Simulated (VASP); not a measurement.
# Fe (P6_3/mmc) in VASP: a series of runs

Fe is run at these levels: PBEsol; tasks: single point.

Everything below comes from runs of VASP 6.6.1. Logs are shortened: lines on timing, memory, paths and dates and some standing lists are left out, and cuts for length are marked.

### 1 The cell of the first run

It takes space group P6_3/mmc (No. 194, hexagonal). The conventional cell has a = 2.798 Å, b = 2.798 Å, c = 4.344 Å, α = 90.00°, β = 90.00°, γ = 120.00°. Within 3.6 Å of Fe (site symmetry -6m2) lie 12 Fe at 2.71 to 2.80 Å.

### 2 Single point, PBEsol, collinear spin, ferromagnetic start

Input file INCAR:

```
ALGO     = Normal         # electronic algorithm
EDIFF    = 1E-6           # SCF threshold, eV
ENCUT    = 520            # plane-wave cutoff, eV
GGA      = PS             # functional
ISIF     = 2              # what is computed and relaxed
ISMEAR   = 0              # smearing method
ISPIN    = 2              # spin polarisation
LASPH    = True           # aspherical terms in the spheres
LCHARG   = False          # write CHGCAR
LMAXMIX  = 4              # l up to which the mixer works
LORBIT   = 11             # projections on sites
LREAL    = False          # projectors in reciprocal space
LWAVE    = False          # write WAVECAR
MAGMOM   = 4 4            # initial moments
NBANDS   = 19             # bands
NELM     = 150            # most SCF steps
PREC     = Accurate       # precision mode
SIGMA    = 0.1            # smearing width, eV
```

Input file KPOINTS:

```
k-points
0
Gamma
  6 6 4
```

Input file POSCAR:

```
Fe
1.0
    2.7975107437      0.0000000000      0.0000000000
   -1.3987553718      2.4227153714      0.0000000000
    0.0000000000      0.0000000000      4.3436141019
Fe
2
Direct
    0.3333333333      0.6666666667      0.2500000000
    0.6666666667      0.3333333333      0.7500000000
```

Potentials or basis: VASP PAW PBE potentials, release 64 (Fe).

The run is started by

```
cat potpaw_PBE.64/Fe/POTCAR > POTCAR
mpirun -np 1 vasp_std > vasp.out
```

OUTCAR:

```text
EDIFF = 1E-6
   ENCUT = 520
   GGA = PS
   ISIF = 2
   ISMEAR = 0
   ISPIN = 2
   LASPH = True
   LORBIT = 11
   LREAL = False
   NELM = 150
   PREC = Accurate

 ion  position               nearest neighbor table
   1  0.333  0.667  0.250-   2 2.71   2 2.71   2 2.71   2 2.71   2 2.71   2 2.71
   2  0.667  0.333  0.750-   1 2.71   1 2.71   1 2.71   1 2.71   1 2.71   1 2.71

  LATTYP: Found a hexagonal cell.
 ALAT       =     2.7975107437
 C/A-ratio  =     1.5526711065

  Lattice vectors:

 A1 = (   2.7975107437,   0.0000000000,   0.0000000000)
 A2 = (  -1.3987553718,   2.4227153714,   0.0000000000)
 A3 = (   0.0000000000,   0.0000000000,   4.3436141019)

Analysis of symmetry for initial positions (statically):
=====================================================================
 Subroutine PRICEL returns:
 Original cell was already a primitive cell.

 Routine SETGRP: Setting up the symmetry group for a
 hexagonal supercell.

 Subroutine GETGRP returns: Found 24 space group operations
 (whereof 12 operations were pure point group operations)
 out of a pool of 24 trial point group operations.

The static configuration has the point symmetry D_3d.
 The point group associated with its full space group is D_6h.

Analysis of symmetry for dynamics (positions and initial velocities):
=====================================================================
 Subroutine PRICEL returns:
 Original cell was already a primitive cell.

 Routine SETGRP: Setting up the symmetry group for a
 hexagonal supercell.

 Subroutine GETGRP returns: Found 24 space group operations
 (whereof 12 operations were pure point group operations)
 out of a pool of 24 trial point group operations.

The dynamic configuration has the point symmetry D_3d.
 The point group associated with its full space group is D_6h.

Analysis of structural, dynamic, and magnetic symmetry:
=====================================================================
 Subroutine PRICEL returns:
 Original cell was already a primitive cell.

 Routine SETGRP: Setting up the symmetry group for a
 hexagonal supercell.

 Subroutine GETGRP returns: Found 24 space group operations
 (whereof 12 operations were pure point group operations)
 out of a pool of 24 trial point group operations.

The overall configuration has the point symmetry D_3d.
 The point group associated with its full space group is D_6h.

 Subroutine INISYM returns: Found 24 space group operations
 (whereof 12 operations are pure point group operations),
[... 115 lines left out ...]
  Thomas-Fermi vector in A             =   2.464660
   LORBIT       =     11    0 simple, 1 ext, 2 COOP (PROOUT), +10 PAW based schemes
   GGA     = PS    functional components
   LHFCALC =     F    Hartree Fock is set to
   AEXX    =    0.0000 exact exchange contribution
   IVDW    =     0    specifies the selected vdW correction
   LEPSILON=     F    determine dielectric tensor
   LRPA    =     F    only Hartree local field effects (RPA)
 spin polarized calculation
 Gauss-broadening in eV      SIGMA  =   0.10
  energy-cutoff  :      520.00
  volume of cell :       29.44
 maximum number of plane-waves:       800
 NGX is ok and might be reduce to    24
   NGX = 11   NGY = 11   NGZ = 17

 number of electron      15.9999991 magnetization       5.3743633

 Free energy of the ion-electron system (eV)
  ---------------------------------------------------
  ext. energy  EPLUGINS =         0.00000000
  ---------------------------------------------------
  free energy    TOTEN  =       -16.60592306 eV

  energy without entropy =      -16.58787299  energy(sigma->0) =      -16.59689802

 E-fermi :   3.9015     XC(G=0): -11.8596

 val. band max:        3.8782008777   @ k =   0.1667   0.0000   0.2500
 cond. band min:       3.9119654027   @ k =   0.3333   0.0000   0.0000
 fundamental gap:      0.0337645250
 Fermi energy:         3.9015068219

 spin component 1

 k-point     1 :       0.0000    0.0000    0.0000
  band No.  band energies     occupation
      1      -3.7426      1.00000
      2      -0.3871      1.00000
      3       1.3390      1.00000
      4       1.3390      1.00000
      5       1.5900      1.00000
      6       1.5900      1.00000
[... 438 lines left out ...]
      5       1.1562      1.00000
      6       1.1562      1.00000
[... 11 lines left out ...]
     18      22.9102      0.00000
     19      23.8684      0.00000
 Fermi energy:         3.9015068219

 spin component 2

 k-point     1 :       0.0000    0.0000    0.0000
  band No.  band energies     occupation
      1      -3.4944      1.00000
      2       1.1272      1.00000
      3       3.9198      0.39769
      4       3.9198      0.39768
      5       4.1211      0.00095
      6       4.1555      0.00016
[... 439 lines left out ...]
      6       3.0705      1.00000
[... 11 lines left out ...]
     18      23.4677      0.00000
     19      24.1811      0.00000

------------------------ aborting loop because EDIFF is reached ----------------------------------------

  FORCE on cell =-STRESS in cart. coord.  units (eV):
  Direction    XX          YY          ZZ          XY          YZ          ZX
  --------------------------------------------------------------------------------------
  -------------------------------------------------------------------------------------
  Total       -5.6580952     -5.6580952     -4.0874140     -0.0000000     -0.0000000      0.0000000
  in kB     -307.9324353   -307.9324353   -222.4507215     -0.0000000     -0.0000000      0.0000000
  external PRESSURE =    -279.4385307 kB  Pullay stress =       0.0000000 kB

 VOLUME and BASIS-vectors are now :
 -----------------------------------------------------------------------------
  energy-cutoff  :      520.00
  volume of cell :       29.44
      direct lattice vectors                 reciprocal lattice vectors
     2.797510744  0.000000000  0.000000000     0.357460647  0.206380001  0.000000000
    -1.398755372  2.422715371  0.000000000     0.000000000  0.412760001  0.000000000
     0.000000000  0.000000000  4.343614102     0.000000000  0.000000000  0.230223030

 POSITION                                       TOTAL-FORCE (eV/Angst)
 -----------------------------------------------------------------------------------
     -0.00000      1.61514      1.08590        -0.000000      0.000000      0.000000
      1.39876      0.80757      3.25771         0.000000     -0.000000      0.000000
 -----------------------------------------------------------------------------------
    total drift:                               -0.000000      0.000000     -0.000000

  FREE ENERGIE OF THE ION-ELECTRON SYSTEM (eV)
  ---------------------------------------------------
  free  energy   TOTEN  =       -16.6059230579 eV

  energy  without entropy=      -16.5878729876  energy(sigma->0) =      -16.59689802

 total charge

# of ion       s       p       d       tot
------------------------------------------
    1        0.405   0.355   6.093   6.854
    2        0.405   0.355   6.093   6.854
--------------------------------------------------
tot          0.811   0.710  12.187  13.708

 magnetization (x)

# of ion       s       p       d       tot
------------------------------------------
    1       -0.017  -0.046   2.775   2.712
    2       -0.017  -0.046   2.775   2.712
--------------------------------------------------
tot         -0.035  -0.091   5.551   5.424
```

stdout:

```text
POSCAR found type information on POSCAR Fe
 POSCAR found :  1 types and       2 ions
 scaLAPACK will be used
 -----------------------------------------------------------------------------
|                                                                             |
|                                                                             |
|     You enforced a specific xc type in the INCAR file but a different       |
|     I HOPE YOU KNOW WHAT YOU ARE DOING!                                     |
|                                                                             |
 -----------------------------------------------------------------------------

 LDA part: xc-table for (Slater+PW92), standard interpolation
 POSCAR, INCAR and KPOINTS ok, starting setup
 FFT: planning ... GRIDC
 FFT: planning ... GRID_SOFT
 FFT: planning ... GRID
 WAVECAR not read
 entering main loop
```

Wall time 30 s (1 thread of Intel Xeon Platinum 8259CL at 2.50GHz (Skylake/Cascade Lake), shared host); peak memory 0.16 GiB.

Results:

| Item | Value |
| --- | --- |
| Free energy | -16.6059 eV |
| Pressure | -27.9 GPa |
| Net moment | 5.37 μB per cell |
| Site moments | Fe +2.71 μB |
| Valence electrons inside the program's atomic spheres | Fe 6.85 |

Caveat: the k points lie up to 0.43 Å⁻¹ apart; the PAW data sets were made with another functional, which shifts forces and pressure a little.

### 3 Single point, PBEsol

This run uses another cell than the first one, of 9.81 Å³/atom, 0.667 times its volume.

Input file INCAR:

```
SYSTEM = Fe
ALGO     = Normal         ! electronic algorithm
EDIFF    = 1E-6           ! SCF threshold, eV
ENCUT    = 520            ! plane-wave cutoff, eV
GGA      = PS             ! functional
ISIF     = 2              ! what is computed and relaxed
ISMEAR   = 0              ! smearing method
LASPH    = .True.         ! aspherical terms in the spheres
LCHARG   = .False.        ! write CHGCAR
LREAL    = .False.        ! projectors in reciprocal space
LWAVE    = .False.        ! write WAVECAR
NBANDS   = 15             ! bands
NELM     = 100            ! most SCF steps
PREC     = Accurate       ! precision mode
SIGMA    = 0.1            ! smearing width, eV
```

Input file KPOINTS:

```
k-points
0
Gamma
  18 18 12
  0 0 0
```

Input file POSCAR:

```
Fe
1.0
    2.4288997753      0.0000000000      0.0000000000
   -1.2144498877      2.1034889087      0.0000000000
    0.0000000000      0.0000000000      3.8416528492
Fe
2
Direct
    0.3333333333      0.6666666667      0.2500000000
    0.6666666667      0.3333333333      0.7500000000
```

Potentials or basis: VASP PAW PBE potentials, release 64 (Fe).

The run is started by

```
cat potpaw_PBE.64/Fe/POTCAR > POTCAR
mpirun -np 1 vasp_std > vasp.out
```

It took 89 s on 1 thread of Intel Xeon Platinum 8259CL at 2.50GHz (Skylake/Cascade Lake), shared host; peak memory 0.18 GiB.

Results (log left out):

```
Free energy            : -17.8758 eV
Pressure               : -0.5 GPa
Band gap on the k mesh : zero (band 8 reaches 8.15 eV, above the bottom of band 9 at 6.10 eV)
```

Stress tensor (GPa, compression positive):
```
-0.41  0.00  0.00
 0.00 -0.41  0.00
 0.00  0.00 -0.56
```

Levels at points of the mesh, in eV from the Fermi level:
```tsv
k point	band 5	band 6	band 7	band 8	band 9	band 10	band 11	band 12
(0.00, 0.00, 0.00)	-1.61	-1.25	-1.25	-0.88	-0.88	0.53	0.77	0.77
(0.50, 0.00, 0.00)	-2.06	-1.60	-1.12	0.88	1.12	1.16	2.82	5.04
(0.00, 0.00, 0.50)	-1.87	-1.87	-1.87	-1.87	0.35	0.35	0.35	0.35
(0.50, 0.00, 0.50)	-0.67	-0.67	0.12	0.12	1.03	1.03	2.58	2.58
```

Caveat: the PAW data sets were made with another functional, which shifts forces and pressure a little; the run has no spin polarisation. Spin polarisation is off, so any magnetic state and its effect on volume and gap are missing.

### 4 Single point, PBEsol, collinear spin, ferromagnetic start

This run uses another cell than the first one, of 9.81 Å³/atom, 0.667 times its volume.

Input file INCAR:

```
SYSTEM = Fe
PREC = Accurate
ENCUT = 520
EDIFF = 1E-6
ISMEAR = 0
SIGMA = 0.1
LREAL = .False.
LASPH = .True.
NELM = 150
ALGO = Fast
ISIF = 2
LWAVE = .False.
LCHARG = .False.
ISPIN = 2
MAGMOM = 3.04 3.04
LORBIT = 11
LMAXMIX = 4
GGA = PS
NBANDS = 19
```

Input file KPOINTS:

```
regular mesh
0
Gamma
  12 12 6
  0 0 0
```

Input file POSCAR:

```
Fe
1.0
    2.4273101733      0.0000000000      0.0000000000
   -1.2136550867      2.1021122730      0.0000000000
    0.0000000000      0.0000000000      3.8459014436
Fe
2
Direct
    0.3333333333      0.6666666667      0.2500000000
    0.6666666667      0.3333333333      0.7500000000
```

The run is started by

```
cat potpaw_PBE.64/Fe/POTCAR > POTCAR
mpirun -np 1 vasp_std > vasp.out
```

Run time: 82 s. Hardware: 1 thread of Intel Xeon Platinum 8259CL at 2.50GHz (Skylake/Cascade Lake), shared host; peak memory 0.16 GiB.

The run converged. Its results:

```yaml
Free_energy: -17.8795 eV
Pressure: -0.5 GPa
Band_gap_on_the_k_mesh: zero (filled and empty bands overlap)
Net_moment: 0.00 μB per cell
Valence_electrons_inside_the_program's_atomic_spheres: Fe 7.62
```

Stress tensor (GPa, compression positive):
```
-0.45  0.00  0.00
 0.00 -0.45  0.00
 0.00  0.00 -0.56
```

Levels at points of the mesh, in eV from the Fermi level:
Spin up:
| k point | band 4 | band 5 | band 6 | band 7 | band 8 | band 9 | band 10 | band 11 | band 12 | band 13 |
| --- | --- | --- | --- | --- | --- | --- | --- | --- | --- | --- |
| (0.00, 0.00, 0.00) | -1.73 | -1.60 | -1.24 | -1.24 | -0.85 | -0.85 | 0.52 | 0.79 | 0.79 | 9.14 |
| (0.50, 0.00, 0.00) | -2.11 | -2.03 | -1.59 | -1.11 | 0.90 | 1.14 | 1.17 | 2.84 | 5.07 | 11.61 |
| (0.00, 0.00, 0.50) | -2.17 | -1.85 | -1.85 | -1.85 | -1.85 | 0.37 | 0.37 | 0.37 | 0.37 | 17.57 |
| (0.50, 0.00, 0.50) | -3.31 | -0.65 | -0.65 | 0.14 | 0.14 | 1.05 | 1.05 | 2.59 | 2.59 | 9.62 |
Spin down:
```tsv
k point	band 4	band 5	band 6	band 7	band 8	band 9	band 10	band 11	band 12	band 13
(0.00, 0.00, 0.00)	-1.73	-1.60	-1.24	-1.24	-0.85	-0.85	0.52	0.79	0.79	9.14
(0.50, 0.00, 0.00)	-2.11	-2.03	-1.59	-1.11	0.90	1.14	1.17	2.84	5.07	11.61
(0.00, 0.00, 0.50)	-2.17	-1.85	-1.85	-1.85	-1.85	0.37	0.37	0.37	0.37	17.57
(0.50, 0.00, 0.50)	-3.31	-0.65	-0.65	0.14	0.14	1.05	1.05	2.59	2.59	9.62
```

Caveat: the starting moments collapsed, and a magnetic state may lie lower; the PAW data sets were made with another functional, which shifts forces and pressure a little.
